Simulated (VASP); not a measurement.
# H3Pt2 (Pm-3m) in VASP: notebook, part 2 of 2

VASP 6.6.1. Earlier steps stand in the parts before.

## 3. Relaxation of cell and atoms, PBE

Contents of INCAR:

```
SYSTEM = H3Pt2
PREC = Accurate
ENCUT = 600
EDIFF = 1E-6
ISMEAR = 0
SIGMA = 0.1
LREAL = .FALSE.
LASPH = .TRUE.
NELM = 60
ALGO = Normal
ISIF = 3
LWAVE = .FALSE.
LCHARG = .FALSE.
GGA = PE
IBRION = 2
NSW = 100
EDIFFG = -0.01
```

Contents of KPOINTS:

```
Automatic mesh
0
G
  8 8 8
  0 0 0
```

Contents of POSCAR:

```
H3Pt2
1.0
    5.0610033503      0.0000000000      0.0000000000
    0.0000000000      5.0610033503      0.0000000000
    0.0000000000      0.0000000000      5.0610033503
H Pt
6 4
Direct
    0.4214386176      0.0000000000      0.0000000000
    0.5785613824      0.0000000000      0.0000000000
    0.0000000000      0.4214386176      0.0000000000
    0.0000000000      0.5785613824      0.0000000000
    0.0000000000      0.0000000000      0.4214386176
    0.0000000000      0.0000000000      0.5785613824
    0.0000000000      0.5000000000      0.5000000000
    0.5000000000      0.0000000000      0.5000000000
    0.5000000000      0.5000000000      0.0000000000
    0.5000000000      0.5000000000      0.5000000000
```

Potentials or basis: VASP PAW PBE potentials, release 64 (H, Pt).

Command:

```
$ cat potpaw_PBE.64/H/POTCAR potpaw_PBE.64/Pt/POTCAR > POTCAR
$ mpirun -np 1 vasp_std > vasp.out
```

OUTCAR:

```text
SYSTEM = H3Pt2
   PREC = Accurate
   ENCUT = 600
   EDIFF = 1E-6
   ISMEAR = 0
   LREAL = .FALSE.
   LASPH = .TRUE.
   NELM = 60
   ISIF = 3
   GGA = PE
   IBRION = 2
   NSW = 100
   EDIFFG = -0.01

 ion  position               nearest neighbor table
   1  0.421  0.000  0.000-   2 0.80
   2  0.579  0.000  0.000-   1 0.80
   3  0.000  0.421  0.000-   4 0.80
   4  0.000  0.579  0.000-   3 0.80
   5  0.000  0.000  0.421-   6 0.80
   6  0.000  0.000  0.579-   5 0.80
   7  0.000  0.500  0.500-  10 2.53  10 2.53
   8  0.500  0.000  0.500-  10 2.53  10 2.53
   9  0.500  0.500  0.000-  10 2.53  10 2.53
  10  0.500  0.500  0.500-   7 2.53   8 2.53   9 2.53   9 2.53   8 2.53   7 2.53

  LATTYP: Found a simple cubic cell.
 ALAT       =     5.0610033503

  Lattice vectors:

 A1 = (   5.0610033503,   0.0000000000,   0.0000000000)
 A2 = (   0.0000000000,   5.0610033503,   0.0000000000)
[... 254 lines left out ...]
 k-point     1 :       0.0000    0.0000    0.0000
  band No.  band energies     occupation
      1      -5.3861      2.00000
      2      -3.8693      2.00000
      3      -3.8693      2.00000
      4      -2.6528      2.00000
      5      -2.1994      2.00000
      6      -2.1994      2.00000
[... 757 lines left out ...]
     28       6.9974      0.00000
     29       8.9720      0.00000

 [... further k-points ...]

------------------------ aborting loop because EDIFF is reached ----------------------------------------

  FORCE on cell =-STRESS in cart. coord.  units (eV):
  Direction    XX          YY          ZZ          XY          YZ          ZX
  --------------------------------------------------------------------------------------
  -------------------------------------------------------------------------------------
  Total       -0.0403981     -0.0403981     -0.0403981     -0.0000000     -0.0000000      0.0000000
  in kB       -0.5003959     -0.5003959     -0.5003959     -0.0000000     -0.0000000      0.0000000
  external PRESSURE =      -0.5003959 kB  Pullay stress =       0.0000000 kB

 VOLUME and BASIS-vectors are now :
 -----------------------------------------------------------------------------
  energy-cutoff  :      600.00
  volume of cell :      129.35
      direct lattice vectors                 reciprocal lattice vectors
     5.057304646 -0.000000000  0.000000000     0.197733787 -0.000000000 -0.000000000
     0.000000000  5.057304646 -0.000000000     0.000000000  0.197733787  0.000000000
     0.000000000 -0.000000000  5.057304646    -0.000000000  0.000000000  0.197733787

 POSITION                                       TOTAL-FORCE (eV/Angst)
 -----------------------------------------------------------------------------------
      2.13042      5.05730     -0.00000         0.006559     -0.000000     -0.000000
      2.92689     -0.00000      5.05730        -0.006559      0.000000     -0.000000
      0.00000      2.13042     -0.00000        -0.000000      0.006559     -0.000000
      5.05730      2.92689      5.05730         0.000000     -0.006559     -0.000000
      5.05730      5.05730      2.13042         0.000000     -0.000000      0.006559
      0.00000     -0.00000      2.92689        -0.000000      0.000000     -0.006559
      0.00000      2.52865      2.52865        -0.000000      0.000000     -0.000000
      2.52865     -0.00000      2.52865        -0.000000      0.000000     -0.000000
      2.52865      2.52865      0.00000         0.000000     -0.000000     -0.000000
      2.52865      2.52865      2.52865        -0.000000      0.000000     -0.000000
 -----------------------------------------------------------------------------------
    total drift:                               -0.000000      0.000000     -0.000000

  FREE ENERGIE OF THE ION-ELECTRON SYSTEM (eV)
  ---------------------------------------------------
  free  energy   TOTEN  =       -36.3325312534 eV

  energy  without entropy=      -36.2872388754  energy(sigma->0) =      -36.30988506

 reached required accuracy - stopping structural energy minimisation
```

CONTCAR:

```text
H3Pt2
   1.00000000000000
     5.0573046459876849   -0.0000000000000000    0.0000000000000000
     0.0000000000000000    5.0573046459876849   -0.0000000000000000
     0.0000000000000000   -0.0000000000000000    5.0573046459876849
  H               Pt
     6     4
Direct
     0.4212557866260044    1.0000000000000000    0.0000000000000000
     0.5787442133739956    0.0000000000000000    1.0000000000000000
     0.0000000000000000    0.4212557866260044    0.0000000000000000
     1.0000000000000000    0.5787442133739956    1.0000000000000000
     1.0000000000000000    1.0000000000000000    0.4212557866260044
     0.0000000000000000    0.0000000000000000    0.5787442133739956
     0.0000000000000000    0.5000000000000000    0.5000000000000000
     0.5000000000000000    0.0000000000000000    0.5000000000000000
     0.5000000000000000    0.5000000000000000    0.0000000000000000
     0.5000000000000000    0.5000000000000000    0.5000000000000000

  0.00000000E+00  0.00000000E+00  0.00000000E+00
  0.00000000E+00  0.00000000E+00  0.00000000E+00
  0.00000000E+00  0.00000000E+00  0.00000000E+00
  0.00000000E+00  0.00000000E+00  0.00000000E+00
  0.00000000E+00  0.00000000E+00  0.00000000E+00
  0.00000000E+00  0.00000000E+00  0.00000000E+00
  0.00000000E+00  0.00000000E+00  0.00000000E+00
  0.00000000E+00  0.00000000E+00  0.00000000E+00
  0.00000000E+00  0.00000000E+00  0.00000000E+00
  0.00000000E+00  0.00000000E+00  0.00000000E+00
```

Run time: 3.7 min. Hardware: 1 thread of Intel Xeon Platinum 8259CL at 2.50GHz (Skylake/Cascade Lake), shared host; peak memory 0.33 GiB.

What came out:

```
Free energy                           : -36.3325 eV
Relaxed volume                        : 12.93 Å³/atom
Relaxed cell                          : a = 5.057 Å, b = 5.057 Å, c = 5.057 Å, α = 90.00°, β = 90.00°, γ = 90.00°
Space group after relaxing (to 0.1 Å) : Pm-3m (No. 221)
Energy gained by relaxing             : 0.0 meV/atom
Ionic steps                           : 2
Pressure after relaxing               : -0.1 GPa
Largest force after relaxing          : 0.007 eV/Å
Band gap on the k mesh                : zero (bands 23 and 24 overlap by 1.54 eV)
```

Forces in eV/Å, atoms in the order of the input:
```
H    0.007  0.000  0.000
H   -0.007  0.000  0.000
H    0.000  0.007  0.000
H    0.000 -0.007  0.000
H    0.000  0.000  0.007
H    0.000  0.000 -0.007
Pt   0.000  0.000  0.000
Pt   0.000  0.000  0.000
Pt   0.000  0.000  0.000
Pt   0.000  0.000  0.000
```

Step by step:
```tsv
step	energy change (eV)	largest force (eV/Å)	pressure (GPa)	volume (Å³)
1	0.0000	0.0192	-0.19	129.63
2	-0.0003	0.0066	-0.05	129.35
```

Final structure:
```
H Pt
1.0
     5.05730    0.00000    0.00000
     0.00000    5.05730    0.00000
     0.00000    0.00000    5.05730
H Pt
6 4
Cartesian
  2.1304 5.0573 0.0000
  2.9269 0.0000 5.0573
  0.0000 2.1304 0.0000
  5.0573 2.9269 5.0573
  5.0573 5.0573 2.1304
  0.0000 0.0000 2.9269
  0.0000 2.5287 2.5287
  2.5287 0.0000 2.5287
  2.5287 2.5287 0.0000
  2.5287 2.5287 2.5287
```

Caveat: spin-orbit coupling is left out, which moves the levels of the heavy elements.

## 4. Single point, PBE

This run uses another cell than the first one, of 10.02 Å³/atom.

Contents of INCAR:

```
SYSTEM = H3Pt2
  PREC = Accurate
  ENCUT = 500
  EDIFF = 1E-6
  ISMEAR = 0
  SIGMA = 0.1
  LREAL = .FALSE.
  LASPH = .TRUE.
  NELM = 120
  ALGO = Normal
  ISIF = 2
  LWAVE = .FALSE.
  LCHARG = .FALSE.
  GGA = PE
  NBANDS = 34
  GGA_COMPAT = .FALSE.
```

Contents of KPOINTS:

```
Automatic mesh
0
G
  4 4 4
  0 0 0
```

Contents of POSCAR:

```
H3Pt2
1.0
    4.6447502800      0.0000000000      0.0000000000
    0.0000000000      4.6447502800      0.0000000000
    0.0000000000      0.0000000000      4.6447502800
H Pt
6 4
Direct
    0.3489983800      0.0000000000      0.0000000000
    0.6510016200      0.0000000000      0.0000000000
    0.0000000000      0.3489983800      0.0000000000
    0.0000000000      0.6510016200      0.0000000000
    0.0000000000      0.0000000000      0.3489983800
    0.0000000000      0.0000000000      0.6510016200
    0.0000000000      0.5000000000      0.5000000000
    0.5000000000      0.0000000000      0.5000000000
    0.5000000000      0.5000000000      0.0000000000
    0.5000000000      0.5000000000      0.5000000000
```

Command:

```
$ cat potpaw_PBE.64/H/POTCAR potpaw_PBE.64/Pt/POTCAR > POTCAR
$ mpirun -np 1 vasp_std > vasp.out
```

Wall time 45 s (1 thread of Intel Xeon 8481C, shared host); peak memory 0.21 GiB.

The run converged. Its results:

| Item | Value |
| --- | --- |
| Free energy | -30.7964 eV |
| Pressure | 24.0 GPa |
| Largest force | 1.600 eV/Å |
| Band gap on the k mesh | zero (bands 23 and 24 overlap by 2.00 eV) |

Forces on the atoms (eV/Å):
```
H    1.600  0.000  0.000
H   -1.600  0.000  0.000
H    0.000  1.600  0.000
H    0.000 -1.600  0.000
H    0.000  0.000  1.600
H    0.000  0.000 -1.600
Pt   0.000  0.000  0.000
Pt   0.000  0.000  0.000
Pt   0.000  0.000  0.000
Pt   0.000  0.000  0.000
```

Levels at points of the mesh, in eV from the Fermi level:
```tsv
k point	band 20	band 21	band 22	band 23	band 24	band 25	band 26	band 27
(0.00, 0.00, 0.00)	-0.32	-0.32	0.43	0.43	0.43	1.44	1.95	1.95
(0.50, 0.00, 0.00)	-0.24	-0.10	-0.08	0.23	0.43	1.40	1.40	1.82
(0.50, 0.50, 0.00)	-1.69	-1.24	-1.24	-0.23	-0.23	0.75	1.90	1.90
(0.50, 0.50, 0.50)	-2.20	-2.20	-1.57	-1.57	-1.57	0.11	0.11	0.11
```

Caveat: the cell stands under pressure; spin-orbit coupling is left out, which moves the levels of the heavy elements; forces of over 1 eV/Å act on the atoms, so gaps and moduli don't describe the material at rest.

## 5. Overview

```tsv
task	cell	k mesh	cutoff (eV)	gap on the mesh (eV)	pressure (GPa)	largest force (eV/Å)
single point	a = 5.060 Å, 10 atoms, atomic positions A	8 × 8 × 8	520	none	-0.3	0.01
relaxation of cell and atoms	relaxed from a = 5.061 Å, 10 atoms, atomic positions A	8 × 8 × 8	600	none	-0.1	0.01
single point	a = 4.645 Å, 10 atoms, atomic positions B	4 × 4 × 4	500	none	24.0	1.60
```

Alike in all rows: level PBE; potentials or basis VASP PAW PBE potentials, release 64 (H, Pt); no spin polarisation; smearing gaussian 0.1 eV.

Caveats: spin-orbit coupling is left out, which moves the levels of the heavy elements; the cell stands under pressure (at least some runs); forces of over 1 eV/Å act on the atoms, so gaps and moduli don't describe the material at rest (at least some runs).

Absolute energies hang on the potentials; compare differences alone.
